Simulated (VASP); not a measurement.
# MgO (Fm-3m) in VASP: further runs

MgO is run at these levels: HSE06; tasks: single point, relaxation of cell and atoms.

Program: VASP 6.6.1. These are calculated values, not measurements. Logs are shortened: lines on timing, memory, paths and dates and some standing lists are left out, and cuts for length are marked.

### 1 The cell of the first run

The structure is cubic, space group Fm-3m (No. 225). Conventional cell: a = 4.324 Å, b = 4.324 Å, c = 4.324 Å, α = 90.00°, β = 90.00°, γ = 90.00°. Within 2.9 Å of Mg (site symmetry m-3m) lie 6 O at 2.16 Å. O (site symmetry m-3m) has 6 Mg at 2.16 Å within 2.9 Å.

### 2 Single point, HSE06 (10.10 Å³/atom)

Input file POSCAR:

```
MgO
1.0
    0.0000000000      2.1619215175      2.1619215175
    2.1619215175      0.0000000000      2.1619215175
    2.1619215175      2.1619215175      0.0000000000
Mg O
1 1
Direct
    0.0000000000      0.0000000000      0.0000000000
    0.5000000000      0.5000000000      0.5000000000
```

Input file INCAR.step1:

```
ALGO = Normal
EDIFF = 1E-5
ENCUT = 520
GGA = PE
GGA_COMPAT = False
ISIF = 2
ISMEAR = 0
LASPH = True
LREAL = False
LWAVE = True
NBANDS = 11
NELM = 120
PREC = Accurate
SIGMA = 0.02
```

Input file INCAR.step2:

```
ALGO = Normal
EDIFF = 1E-6
ENCUT = 520
GGA = PE
GGA_COMPAT = False
HFSCREEN = 0.2079
ISIF = 2
ISMEAR = 0
ISTART = 1
LASPH = True
LCHARG = True
LELF = True
LHFCALC = True
LREAL = False
LVHAR = True
LWAVE = False
NBANDS = 11
NELM = 120
PREC = Accurate
PRECFOCK = Normal
SIGMA = 0.02
```

Input file KPOINTS:

```
k-points
0
Gamma
  6 6 6
```

Potentials or basis: VASP PAW PBE potentials, release 64 (Mg, O).

Launch:

```bash
$ cat potpaw_PBE.64/Mg/POTCAR potpaw_PBE.64/O/POTCAR > POTCAR
$ cp INCAR.step1 INCAR
$ mpirun -np 1 vasp_std > vasp.out
$ cp INCAR.step2 INCAR
$ mpirun -np 1 vasp_std > vasp.out
```

OUTCAR:

```text
EDIFF = 1E-6
   ENCUT = 520
   GGA = PE
   HFSCREEN = 0.2079
   ISIF = 2
   ISMEAR = 0
   ISTART = 1
   LASPH = True
   LHFCALC = True
   LREAL = False
   NELM = 120
   PREC = Accurate
   PRECFOCK = Normal

 ion  position               nearest neighbor table
   1  0.000  0.000  0.000-   2 2.16   2 2.16   2 2.16   2 2.16   2 2.16   2 2.16
   2  0.500  0.500  0.500-   1 2.16   1 2.16   1 2.16   1 2.16   1 2.16   1 2.16

  LATTYP: Found a face centered cubic cell.
 ALAT       =     4.3238430350

  Lattice vectors:

 A1 = (   0.0000000000,   2.1619215175,   2.1619215175)
 A2 = (   2.1619215175,   0.0000000000,   2.1619215175)
 A3 = (   2.1619215175,   2.1619215175,   0.0000000000)

Analysis of symmetry for initial positions (statically):
=====================================================================
 Subroutine PRICEL returns:
 Original cell was already a primitive cell.

 Routine SETGRP: Setting up the symmetry group for a
 face centered cubic supercell.

 Subroutine GETGRP returns: Found 48 space group operations
 (whereof 48 operations were pure point group operations)
 out of a pool of 48 trial point group operations.

The static configuration has the point symmetry O_h .

Analysis of symmetry for dynamics (positions and initial velocities):
=====================================================================
 Subroutine PRICEL returns:
 Original cell was already a primitive cell.

 Routine SETGRP: Setting up the symmetry group for a
 face centered cubic supercell.

 Subroutine GETGRP returns: Found 48 space group operations
 (whereof 48 operations were pure point group operations)
 out of a pool of 48 trial point group operations.

The dynamic configuration has the point symmetry O_h .

 Subroutine INISYM returns: Found 48 space group operations
 (whereof 48 operations are pure point group operations),
 and found     1 'primitive' translations

----------------------------------------------------------------------------------------

                                     Primitive cell

  volume of cell :      20.2092

  direct lattice vectors                    reciprocal lattice vectors
     0.000000000  2.161921518  2.161921518    -0.231275741  0.231275741  0.231275741
     2.161921518  0.000000000  2.161921518     0.231275741 -0.231275741  0.231275741
     2.161921518  2.161921518  0.000000000     0.231275741  0.231275741 -0.231275741

[... 88 lines left out ...]
   EFERMI =   0.00;   METHOD = LEGACY
   ISMEAR =     0;   SIGMA  =   0.02  broadening in eV -4-tet -1-fermi 0-gaus
   EFERMI_NEDOS =   21; number of points for ismear=-14 and -15
   IALGO  =     38    algorithm
   IMIX   =      1    mixing-type and parameters
     AMIX     =   0.40;   BMIX     =  1.00
     AMIX_MAG =   1.60;   BMIX_MAG =  1.00
  volume/ion in A,a.u.               =      10.10        68.19
  Fermi-wavevector in a.u.,A,eV,Ry     =   1.202047  2.271540 19.659300  1.444918
  Thomas-Fermi vector in A             =   2.337839
   LORBIT       =      0    0 simple, 1 ext, 2 COOP (PROOUT), +10 PAW based schemes
   GGA     = PE    functional components
   LHFCALC =     T    Hartree Fock is set to
   PRECFOCK=normal    Normal, Fast or Accurate (Low or Medium for compatibility)
   ENCUT4O =  -1.0   cutoff for four orbital integrals eV
   NKREDX  =     1    reduce k-point grid by
   NKREDY  =     1    reduce k-point grid by
   NKREDZ  =     1    reduce k-point grid by
   AEXX    =    0.2500 exact exchange contribution
   HFSCREEN=    0.2079 screening length (either q_TF or 0.3 A-1)
   HFSCREENC=   0.2079 screening length for correlation (either q_TF or 0.3 A-1)
   ENCUTFOCK=  -1.0 apply spherical cutoff to Coloumb kernel
   IVDW    =     0    specifies the selected vdW correction
   LEPSILON=     F    determine dielectric tensor
   LRPA    =     F    only Hartree local field effects (RPA)
 non-spin polarized calculation
 Gauss-broadening in eV      SIGMA  =   0.02
  energy-cutoff  :      520.00
  volume of cell :       20.21
 maximum number of plane-waves:       556
  NGX = 18; NGY = 18; NGZ = 18

 number of electron       7.9999997 magnetization

 Free energy of the ion-electron system (eV)
  ---------------------------------------------------
  ext. energy  EPLUGINS =         0.00000000
  ---------------------------------------------------
  free energy    TOTEN  =       -14.14065634 eV

  energy without entropy =      -14.14065634  energy(sigma->0) =      -14.14065634

 E-fermi :   1.5921     XC(G=0):  -8.8100

 val. band max:        1.4099657333   @ k =   0.0000   0.0000   0.0000
 cond. band min:       7.0480259598   @ k =   0.0000   0.0000   0.0000
 fundamental gap:      5.6380602265
 Fermi energy:         1.5920886548

 k-point     1 :       0.0000    0.0000    0.0000
  band No.  band energies     occupation
      1     -17.0233      2.00000
      2       1.4100      2.00000
      3       1.4100      2.00000
      4       1.4100      2.00000
      5       7.0480      0.00000
      6      18.6600      0.00000
      7      18.6600      0.00000
      8      18.6600      0.00000
      9      22.3744      0.00000
     10      24.2271      0.00000
     11      24.2271      0.00000
[... 197 lines left out ...]
 k-point    16 :      -0.3333    0.5000    0.1667
  band No.  band energies     occupation
      1     -15.5961      2.00000
      2      -2.1083      2.00000
      3      -0.8003      2.00000
      4      -0.2455      2.00000
      5      13.4452      0.00000
      6      13.8293      0.00000
      7      15.2746      0.00000
      8      18.9623      0.00000
      9      22.7497      0.00000
     10      27.1521      0.00000
     11      28.5728      0.00000

------------------------ aborting loop because EDIFF is reached ----------------------------------------

  FORCE on cell =-STRESS in cart. coord.  units (eV):
  Direction    XX          YY          ZZ          XY          YZ          ZX
  --------------------------------------------------------------------------------------
  -------------------------------------------------------------------------------------
  Total       -1.5758370     -1.5758370     -1.5758370      0.0000000      0.0000000     -0.0000000
  in kB     -124.9315470   -124.9315470   -124.9315470      0.0000000      0.0000000     -0.0000000
  external PRESSURE =    -124.9315470 kB  Pullay stress =       0.0000000 kB

 VOLUME and BASIS-vectors are now :
 -----------------------------------------------------------------------------
  energy-cutoff  :      520.00
  volume of cell :       20.21
      direct lattice vectors                 reciprocal lattice vectors
     0.000000000  2.161921518  2.161921518    -0.231275741  0.231275741  0.231275741
     2.161921518  0.000000000  2.161921518     0.231275741 -0.231275741  0.231275741
     2.161921518  2.161921518  0.000000000     0.231275741  0.231275741 -0.231275741

 POSITION                                       TOTAL-FORCE (eV/Angst)
 -----------------------------------------------------------------------------------
      0.00000      0.00000      0.00000        -0.000000     -0.000000      0.000000
      2.16192      2.16192      2.16192         0.000000      0.000000     -0.000000
 -----------------------------------------------------------------------------------
    total drift:                               -0.000564     -0.000731     -0.000737

  FREE ENERGIE OF THE ION-ELECTRON SYSTEM (eV)
  ---------------------------------------------------
  free  energy   TOTEN  =       -14.1406563430 eV

  energy  without entropy=      -14.1406563430  energy(sigma->0) =      -14.14065634
```

OUTCAR.step1:

```text
EDIFF = 1E-5
   ENCUT = 520
   GGA = PE
   ISIF = 2
   ISMEAR = 0
[... 434 lines left out ...]
 -----------------------------------------------------------------------------------
      0.00000      0.00000      0.00000        -0.000000     -0.000000      0.000000
      2.16192      2.16192      2.16192         0.000000      0.000000      0.000000
 -----------------------------------------------------------------------------------
    total drift:                               -0.000000     -0.000000      0.000000

  FREE ENERGIE OF THE ION-ELECTRON SYSTEM (eV)
  ---------------------------------------------------
  free  energy   TOTEN  =       -11.8872006121 eV

  energy  without entropy=      -11.8872006121  energy(sigma->0) =      -11.88720061
```

Run time: 5.7 min. Hardware: 1 thread of Oxide Virtual Turin-like, shared host; peak memory 0.22 GiB.

What came out:

| Property | Result |
| --- | --- |
| Free energy | -14.1407 eV |
| Pressure | -12.5 GPa |
| Band gap on the k mesh | 5.64 eV |

Caveat: the cell stands under tension; the PAW data sets were made with another functional, which shifts forces and pressure a little.

### 3 Relaxation of cell and atoms, HSE06

This run uses another cell than the first one, of 9.36 Å³/atom.

Input file POSCAR:

```
MgO
1.0
    0.0000000000      2.1071294711      2.1071294711
    2.1071294711      0.0000000000      2.1071294711
    2.1071294711      2.1071294711      0.0000000000
Mg O
1 1
Direct
    0.0000000000      0.0000000000      0.0000000000
    0.5000000000      0.5000000000      0.5000000000
```

Input file INCAR.step1:

```
PREC = Accurate
ENCUT = 600
EDIFF = 1E-5
ISMEAR = 0
SIGMA = 0.02
LREAL = False
LASPH = True
NELM = 120
ALGO = Normal
LWAVE = True
LCHARG = False
GGA = PE
NBANDS = 11
GGA_COMPAT = False
IBRION = 2
ISIF = 3
EDIFFG = -0.005
NELMIN = 4
NSW = 100
```

Input file INCAR.step2:

```
PREC = Accurate
ENCUT = 600
EDIFF = 1E-7
ISMEAR = 0
SIGMA = 0.02
LREAL = False
LASPH = True
NELM = 120
ALGO = Normal
ISIF = 3
LWAVE = False
LCHARG = False
GGA = PE
LHFCALC = True
HFSCREEN = 0.2079
PRECFOCK = Normal
IBRION = 2
NSW = 50
EDIFFG = -0.003
ISTART = 1
GGA_COMPAT = False
NELMIN = 4
```

Input file KPOINTS:

```
regular mesh
0
Gamma
  6 6 6
```

Potentials or basis: VASP PAW PBE potentials, release 64 (Mg, O).

Launch:

```bash
$ cat potpaw_PBE.64/Mg/POTCAR potpaw_PBE.64/O/POTCAR > POTCAR
$ cp INCAR.step1 INCAR
$ mpirun -np 1 vasp_std > vasp.out
$ cp INCAR.step2 INCAR
$ mpirun -np 1 vasp_std > vasp.out
```

It took 19 min on 1 thread of Oxide Virtual Turin-like, shared host; peak memory 0.22 GiB.

The run converged. Its results:

* Free energy: -14.2144 eV
* Relaxed volume: 9.24 Å³/atom
* Relaxed cell: a = 2.967 Å, b = 2.967 Å, c = 2.967 Å, α = 60.00°, β = 60.00°, γ = 60.00°
* Space group after relaxing (to 0.1 Å): Fm-3m (No. 225)
* Energy gained by relaxing: 0.8 meV/atom
* Ionic steps: 3
* Pressure after relaxing: 0.0 GPa
* Band gap on the k mesh: 6.56 eV

The path:
```
step  energy change (eV)  largest force (eV/Å)  pressure (GPa)  volume (Å³)
   1              0.0000                0.0000           -2.09        18.71
   2             -0.0013                0.0000            0.88        18.38
   3             -0.0015                0.0000            0.00        18.48
```

Final structure:
```yaml
crystal:
  lattice:
    - [0.00000, 2.09829, 2.09829]
    - [2.09829, 0.00000, 2.09829]
    - [2.09829, 2.09829, 0.00000]
  atoms:
    - { symbol: Mg, position: [0.00000, 0.00000, 0.00000] }
    - { symbol: O, position: [0.50000, 0.50000, 0.50000] }
```

Levels at points of the mesh, in eV from the valence-band top:
```
           k point  band 1  band 2  band 3  band 4  band 5  band 6  band 7  band 8
(0.00, 0.00, 0.00)  -18.88    0.00    0.00    0.00    6.56   17.82   17.82   17.82
(0.50, 0.00, 0.00)  -17.51   -4.98   -0.73   -0.73    9.75   15.00   18.44   18.44
(0.50, 0.50, 0.00)  -17.23   -4.43   -1.49   -1.49   10.87   11.98   15.48   21.55
```

Caveat: the k points lie up to 0.43 Å⁻¹ apart in the final cell; the PAW data sets were made with another functional, which shifts forces and pressure a little.
